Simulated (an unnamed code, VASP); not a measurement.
# One calculation of AlAs, two programs

File POSCAR:

```
AlAs
1.0
   -0.0276795152      2.8389246378      2.8389246378
    2.8389246378     -0.0276795152      2.8389246378
    2.8112451226      2.8112451226      0.0000000000
Al As
1 1
Direct
   -0.0013825299     -0.0013825299      0.0013825299
    0.2513825299      0.2513825299      0.2486174701
```

Contents of INCAR.step1:

```
PREC     = Accurate       # precision mode
ENCUT    = 550            # plane-wave cutoff, eV
ISMEAR   = 0              # smearing method
SIGMA    = 0.01           # smearing width, eV
LREAL    = F              # projectors in reciprocal space
LASPH    = T              # aspherical terms in the spheres
NELM     = 120            # most SCF steps
NBANDS   = 11             # bands
GGA      = PE             # functional
ALGO     = Normal         # electronic algorithm
EDIFF    = 1E-5           # SCF threshold, eV
LWAVE    = T              # write WAVECAR
LCHARG   = F              # write CHGCAR
GGA_COMPAT= F
```

File INCAR.step2:

```
PREC     = Accurate       # precision mode
ENCUT    = 550            # plane-wave cutoff, eV
EDIFF    = 1E-6           # SCF threshold, eV
ISMEAR   = 0              # smearing method
SIGMA    = 0.01           # smearing width, eV
LREAL    = F              # projectors in reciprocal space
LASPH    = T              # aspherical terms in the spheres
NELM     = 120            # most SCF steps
ALGO     = Normal         # electronic algorithm
ISIF     = 2              # what is computed and relaxed
LWAVE    = F              # write WAVECAR
LCHARG   = F              # write CHGCAR
METAGGA  = R2SCAN         # meta-GGA
LMIXTAU  = T            
NBANDS   = 11             # bands
ISTART   = 1            
GGA_COMPAT= F
```

The input KPOINTS:

```
Automatic mesh
0
Gamma
  8 8 8
```

Input for the unnamed code:

```yaml
crystal:
  lattice:
    - [-0.0276795152, 2.8389246378, 2.8389246378]
    - [2.8389246378, -0.0276795152, 2.8389246378]
    - [2.8112451226, 2.8112451226, 0.0]
  atoms:
    - { symbol: Al, position: [-0.0013825299, -0.0013825299, 0.0013825299] }
    - { symbol: As, position: [0.2513825299, 0.2513825299, 0.2486174701] }
kpoints:
  mp_grid: { grid: [8, 8, 8] }
  band_path:
    path:
      - [0.0, 0.0, 0.0]
      - [-0.5, -0.5, 0.0]
      - [-0.375, -0.375, 0.25]
      - [-0.375, 0.0, 0.375]
      - [0.0, 0.0, 0.5]
      - [-0.5, -0.25, 0.25]
    npoints: 1
hamiltonian:
  xc: r2scan
scf:
  occupations: { method: fixed }
  n_extra_bands: 4
output:
  forces: true
  stress: true
  eigenvalues: true
```

Change from the starting cell: shear_xy strain -1.9%.

Alike in both runs: task single point; functional r2SCAN; k mesh 8 × 8 × 8; no spin polarisation.

```csv
,VASP,unnamed code
version,VASP 6.6.1,unnamed code
potentials or method,"VASP PAW PBE potentials, release 64 (Al, As)","plane waves, PAW"
plane-wave cutoff (eV),550,500
occupations,"gaussian, width 0.01 eV",fixed
valence electrons in the cell,8,18
```

```csv
,VASP,unnamed code,unnamed code less VASP
gap on the k mesh at the Fermi level (eV),1.70,1.71,+0.009
pressure (GPa),0.0,0.0,+0.04
"traceless stress, the component that is largest in VASP (GPa)",1.14,1.14,-0.006
```

VASP's potentials were made for PBE, not for r2SCAN. VASP's potentials hold 8 valence electrons a cell and the unnamed code's 18, so a difference there can come from the potentials and not from the codes.
